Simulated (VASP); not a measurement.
# CsBr (P1) in VASP: further runs

CsBr is run at these levels: PBE; tasks: single point.

Everything below comes from runs of VASP 6.6.1. Logs are shortened: lines on timing, memory, paths and dates and some standing lists are left out, and cuts for length are marked.

**1. The cell of the first run**

The typed cell holds 2 atoms: a = 4.286 Å, b = 4.286 Å, c = 4.286 Å, α = 90.00°, β = 90.00°, γ = 90.00°.

**2. Single point, PBE**

File INCAR:

```
PREC = Accurate ; ENCUT = 500
EDIFF = 1E-6 ; ISMEAR = -1
SIGMA = 0.05 ; LREAL = F
LASPH = T ; NELM = 120
ALGO = Normal ; ISIF = 2
LWAVE = F ; LCHARG = F
GGA = PE ; NBANDS = 15
GGA_COMPAT = F
```

File KPOINTS:

```
regular mesh
0
Gamma
  3 3 3
```

File POSCAR:

```
CsBr
1.0
    4.2860000000      0.0000000000      0.0000000000
    0.0000000000      4.2860000000      0.0000000000
    0.0000000000      0.0000000000      4.2860000000
Cs Br
1 1
Direct
    0.0032333459     -0.0019585193      0.0020981215
    0.4946219314      0.5032576316      0.4965101669
```

Potentials or basis: VASP PAW PBE potentials, release 64 (Cs_sv, Br).

Started as:

```sh
cat potpaw_PBE.64/Cs_sv/POTCAR potpaw_PBE.64/Br/POTCAR > POTCAR
mpirun -np 1 vasp_std > vasp.out
```

OUTCAR:

```text
PREC = Accurate
   ENCUT = 500
   EDIFF = 1E-6
   ISMEAR = -1
   LREAL = F
   LASPH = T
   NELM = 120
   ISIF = 2
   GGA = PE

 ion  position               nearest neighbor table
   1  0.003  0.998  0.002-
   2  0.495  0.503  0.497-

  LATTYP: Found a simple cubic cell.
 ALAT       =     4.2860000000

  Lattice vectors:

 A1 = (   4.2860000000,   0.0000000000,   0.0000000000)
 A2 = (   0.0000000000,   4.2860000000,   0.0000000000)
 A3 = (   0.0000000000,   0.0000000000,   4.2860000000)

Analysis of symmetry for initial positions (statically):
=====================================================================
 Subroutine PRICEL returns:
 Original cell was already a primitive cell.

 Routine SETGRP: Setting up the symmetry group for a
 simple cubic supercell.

 Subroutine GETGRP returns: Found  1 space group operations
 (whereof  1 operations were pure point group operations)
 out of a pool of 48 trial point group operations.

The static configuration has the point symmetry C_1 .

Analysis of symmetry for dynamics (positions and initial velocities):
=====================================================================
 Subroutine PRICEL returns:
 Original cell was already a primitive cell.

 Routine SETGRP: Setting up the symmetry group for a
 simple cubic supercell.

 Subroutine GETGRP returns: Found  1 space group operations
 (whereof  1 operations were pure point group operations)
 out of a pool of 48 trial point group operations.

The dynamic configuration has the point symmetry C_1 .

 Subroutine INISYM returns: Found  1 space group operations
 (whereof  1 operations are pure point group operations),
 and found     1 'primitive' translations

----------------------------------------------------------------------------------------

                                     Primitive cell

  volume of cell :      78.7329

  direct lattice vectors                    reciprocal lattice vectors
     4.286000000  0.000000000  0.000000000     0.233317779  0.000000000  0.000000000
     0.000000000  4.286000000  0.000000000     0.000000000  0.233317779  0.000000000
     0.000000000  0.000000000  4.286000000     0.000000000  0.000000000  0.233317779

  length of vectors
     4.286000000  4.286000000  4.286000000     0.233317779  0.233317779  0.233317779

[... 74 lines left out ...]
   NFREE  =      0    steps in history (QN), initial steepest desc. (CG)
   ISIF   =      2    stress and relaxation
   ISYM   =      2    0-nonsym 1-usesym 2-fastsym
   POTIM  = 0.5000    time-step for ionic-motion
   TEBEG  =    0.0;   TEEND  =   0.0 temperature during run
   PSTRESS=    0.0 pullay stress
   NELECT =      16.0000    total number of electrons
   NUPDOWN=      -1.0000    fix difference up-down
   EMIN   =  10.00;   EMAX   =-10.00  energy-range for DOS
   EFERMI =   0.00;   METHOD = LEGACY
   ISMEAR =    -1;   SIGMA  =   0.05  broadening in eV -4-tet -1-fermi 0-gaus
   EFERMI_NEDOS =   21; number of points for ismear=-14 and -15
   IALGO  =     38    algorithm
   IMIX   =      4    mixing-type and parameters
     AMIX     =   0.40;   BMIX     =  1.00
     AMIX_MAG =   1.60;   BMIX_MAG =  1.00
  volume/ion in A,a.u.               =      39.37       265.66
  Fermi-wavevector in a.u.,A,eV,Ry     =   0.962489  1.818841 12.604247  0.926386
  Thomas-Fermi vector in A             =   2.091953
   LORBIT       =      0    0 simple, 1 ext, 2 COOP (PROOUT), +10 PAW based schemes
   GGA     = PE    functional components
   LHFCALC =     F    Hartree Fock is set to
   AEXX    =    0.0000 exact exchange contribution
   IVDW    =     0    specifies the selected vdW correction
   LEPSILON=     F    determine dielectric tensor
   LRPA    =     F    only Hartree local field effects (RPA)
 non-spin polarized calculation
  energy-cutoff  :      500.00
  volume of cell :       78.73
 maximum number of plane-waves:      2016
   NGX = 15   NGY = 15   NGZ = 15

 number of electron      16.0000001 magnetization

 Free energy of the ion-electron system (eV)
  ---------------------------------------------------
  ext. energy  EPLUGINS =         0.00000000
  ---------------------------------------------------
  free energy    TOTEN  =        -5.99301830 eV

  energy without entropy =       -5.99301830  energy(sigma->0) =       -5.99301830

 E-fermi :   0.9172     XC(G=0):  -8.0713

 val. band max:       -0.2888581200   @ k =   0.0000   0.0000   0.0000
 cond. band min:       4.2238024972   @ k =   0.0000   0.0000   0.0000
 fundamental gap:      4.5126606172
 Fermi energy:         0.9171829346

 k-point     1 :       0.0000    0.0000    0.0000
  band No.  band energies     occupation
      1     -20.0776      2.00000
      2     -12.6539      2.00000
      3      -6.6705      2.00000
      4      -6.6704      2.00000
      5      -6.6703      2.00000
      6      -0.2905      2.00000
      7      -0.2899      2.00000
      8      -0.2889      2.00000
      9       4.2238      0.00000
     10       4.6186      0.00000
     11       4.6205      0.00000
     12       8.8244      0.00000
     13       8.8267      0.00000
     14       8.8269      0.00000
[... 221 lines left out ...]
      2     -12.5387      2.00000
      3      -7.0119      2.00000
      4      -6.9989      2.00000
      5      -6.9987      2.00000
      6      -1.1343      2.00000
      7      -1.1339      2.00000
      8      -0.9030      2.00000
      9       6.4595      0.00000
     10       7.3829      0.00000
     11       7.3842      0.00000
     12       7.9380      0.00000
     13       8.0526      0.00000
     14       8.0531      0.00000
     15      12.0207      0.00000

------------------------ aborting loop because EDIFF is reached ----------------------------------------

  FORCE on cell =-STRESS in cart. coord.  units (eV):
  Direction    XX          YY          ZZ          XY          YZ          ZX
  --------------------------------------------------------------------------------------
  -------------------------------------------------------------------------------------
  Total        0.5783581      0.5795429      0.5794354     -0.0038865     -0.0025212      0.0041637
  in kB       11.7693065     11.7934175     11.7912294     -0.0790885     -0.0513052      0.0847283
  external PRESSURE =      11.7846511 kB  Pullay stress =       0.0000000 kB

 VOLUME and BASIS-vectors are now :
 -----------------------------------------------------------------------------
  energy-cutoff  :      500.00
  volume of cell :       78.73
      direct lattice vectors                 reciprocal lattice vectors
     4.286000000  0.000000000  0.000000000     0.233317779  0.000000000  0.000000000
     0.000000000  4.286000000  0.000000000     0.000000000  0.233317779  0.000000000
     0.000000000  0.000000000  4.286000000     0.000000000  0.000000000  0.233317779

 POSITION                                       TOTAL-FORCE (eV/Angst)
 -----------------------------------------------------------------------------------
      0.01386      4.27761      0.00899        -0.032541      0.019739     -0.021147
      2.11995      2.15696      2.12804         0.032541     -0.019739      0.021147
 -----------------------------------------------------------------------------------
    total drift:                               -0.000343      0.000297     -0.000313

  FREE ENERGIE OF THE ION-ELECTRON SYSTEM (eV)
  ---------------------------------------------------
  free  energy   TOTEN  =        -5.9930183038 eV

  energy  without entropy=       -5.9930183038  energy(sigma->0) =       -5.99301830
```

It took 16 s on 1 thread of AMD EPYC 7R13, shared host; peak memory 0.15 GiB.

What came out:

| Item | Value |
| --- | --- |
| Free energy | -5.9930 eV |
| Pressure | 1.2 GPa |
| Largest force | 0.044 eV/Å |
| Band gap on the k mesh | 4.51 eV, direct |

Forces on the atoms (eV/Å):
```
Cs  -0.033  0.020 -0.021
Br   0.033 -0.020  0.021
```

Levels at points of the mesh, in eV from the valence-band top:
```csv
k point,band 5,band 6,band 7,band 8,band 9,band 10,band 11,band 12
"(0.00, 0.00, 0.00)",-6.38,0.00,0.00,0.00,4.51,4.91,4.91,9.11
```

Caveat: the k points lie up to 0.49 Å⁻¹ apart; spin-orbit coupling is left out, which moves the levels of the heavy elements. A hybrid or GW would open this gap; PBE tends to underestimate it.

**3. Single point, PBE**

File INCAR:

```
SYSTEM = CsBr
PREC = Accurate
ENCUT = 500
EDIFF = 1E-6
ISMEAR = -1
SIGMA = 0.05
LREAL = .False.
LASPH = .True.
NELM = 120
ALGO = Normal
ISIF = 2
LWAVE = .False.
LCHARG = .False.
GGA = PE
NBANDS = 15
GGA_COMPAT = .False.
```

File KPOINTS:

```
Automatic mesh
0
Gamma
  3 3 3
  0 0 0
```

File POSCAR:

```
CsBr
1.0
    4.2860000000      0.0000000000      0.0000000000
    0.0000000000      4.2860000000      0.0000000000
    0.0000000000      0.0000000000      4.2860000000
Cs Br
1 1
Direct
    0.0035003631     -0.0021202561      0.0022713871
    0.4941777984      0.5035266504      0.4962219722
```

Potentials or basis: VASP PAW PBE potentials, release 64 (Cs_sv, Br).

Started as:

```sh
cat potpaw_PBE.64/Cs_sv/POTCAR potpaw_PBE.64/Br/POTCAR > POTCAR
mpirun -np 1 vasp_std > vasp.out
```

It took 16 s on 1 thread of AMD EPYC 7R13, shared host; peak memory 0.15 GiB.

The run converged. Its results:

* Free energy: -5.9928 eV
* Pressure: 1.2 GPa
* Largest force: 0.047 eV/Å
* Band gap on the k mesh: 4.51 eV, direct

Forces in eV/Å, atoms in the order of the input:
```
Cs  -0.035  0.021 -0.023
Br   0.035 -0.021  0.023
```

Levels at points of the mesh, in eV from the valence-band top:
```csv
k point,band 6,band 7,band 8,band 9,band 10,band 11
"(0.00, 0.00, 0.00)",0.00,0.00,0.00,4.51,4.91,4.91
```

Caveat: the k points lie up to 0.49 Å⁻¹ apart; spin-orbit coupling is left out, which moves the levels of the heavy elements.

**4. Single point, PBE**

File INCAR:

```
  PREC = Accurate
  ENCUT = 500
  EDIFF = 1E-6
  ISMEAR = -1
  SIGMA = 0.05
  LREAL = F
  LASPH = T
  NELM = 120
  ALGO = Normal
  ISIF = 2
  LWAVE = F
  LCHARG = F
  GGA = PE
  NBANDS = 15
  GGA_COMPAT = F
```

File KPOINTS:

```
Automatic mesh
0
Gamma
  3 3 3
```

File POSCAR:

```
CsBr
1.0
    4.2860000000      0.0000000000      0.0000000000
    0.0000000000      4.2860000000      0.0000000000
    0.0000000000      0.0000000000      4.2860000000
Cs Br
1 1
Direct
    0.0037667976     -0.0022816390      0.0024442736
    0.4937346347      0.5037950805      0.4959344081
```

Started as:

```sh
cat potpaw_PBE.64/Cs_sv/POTCAR potpaw_PBE.64/Br/POTCAR > POTCAR
mpirun -np 1 vasp_std > vasp.out
```

Wall time 15 s (1 thread of AMD EPYC 7R13, shared host); peak memory 0.15 GiB.

Results (log left out):

| Item | Value |
| --- | --- |
| Free energy | -5.9926 eV |
| Pressure | 1.2 GPa |
| Largest force | 0.051 eV/Å |
| Band gap on the k mesh | 4.51 eV, direct |

Forces in eV/Å, atoms in the order of the input:
```
Cs  -0.038  0.023 -0.025
Br   0.038 -0.023  0.025
```

Levels at points of the mesh, in eV from the valence-band top:
```tsv
k point	band 4	band 5	band 6	band 7	band 8	band 9	band 10	band 11	band 12	band 13
(0.00, 0.00, 0.00)	-6.38	-6.38	0.00	0.00	0.00	4.51	4.91	4.91	9.11	9.12
```

Caveat: the k points lie up to 0.49 Å⁻¹ apart; spin-orbit coupling is left out, which moves the levels of the heavy elements.

**5. Single point, PBE**

File INCAR:

```
SYSTEM = CsBr
PREC = Accurate ; ENCUT = 500
EDIFF = 1E-6 ; ISMEAR = -1
SIGMA = 0.05 ; LREAL = .FALSE.
LASPH = .TRUE. ; NELM = 120
ALGO = Normal ; ISIF = 2
LWAVE = .FALSE. ; LCHARG = .TRUE.
GGA = PE ; LELF = .TRUE.
LVHAR = .TRUE. ; NBANDS = 15
GGA_COMPAT = .FALSE.
```

File KPOINTS:

```
regular mesh
0
G
  3 3 3
  0 0 0
```

File POSCAR:

```
CsBr
1.0
    4.2860000000      0.0000000000      0.0000000000
    0.0000000000      4.2860000000      0.0000000000
    0.0000000000      0.0000000000      4.2860000000
Cs Br
1 1
Direct
    0.0040326045     -0.0024426406      0.0026167517
    0.4932925148      0.5040628764      0.4956475233
```

Started as:

```sh
cat potpaw_PBE.64/Cs_sv/POTCAR potpaw_PBE.64/Br/POTCAR > POTCAR
mpirun -np 1 vasp_std > vasp.out
```

Run time: 24 s. Hardware: 1 thread of AMD EPYC 7R13, shared host; peak memory 0.15 GiB.

It converged, with:

| Property | Result |
| --- | --- |
| Free energy | -5.9924 eV |
| Pressure | 1.2 GPa |
| Largest force | 0.054 eV/Å |
| Band gap on the k mesh | 4.51 eV, direct |

Forces on the atoms (eV/Å):
```
Cs  -0.041  0.025 -0.026
Br   0.041 -0.025  0.026
```

Levels at points of the mesh, in eV from the valence-band top:
| k point | band 6 | band 7 | band 8 | band 9 | band 10 | band 11 |
| --- | --- | --- | --- | --- | --- | --- |
| (0.00, 0.00, 0.00) | 0.00 | 0.00 | 0.00 | 4.51 | 4.91 | 4.91 |

Caveat: the k points lie up to 0.49 Å⁻¹ apart; spin-orbit coupling is left out, which moves the levels of the heavy elements. As with any semilocal functional, this PBE gap is likely too small.
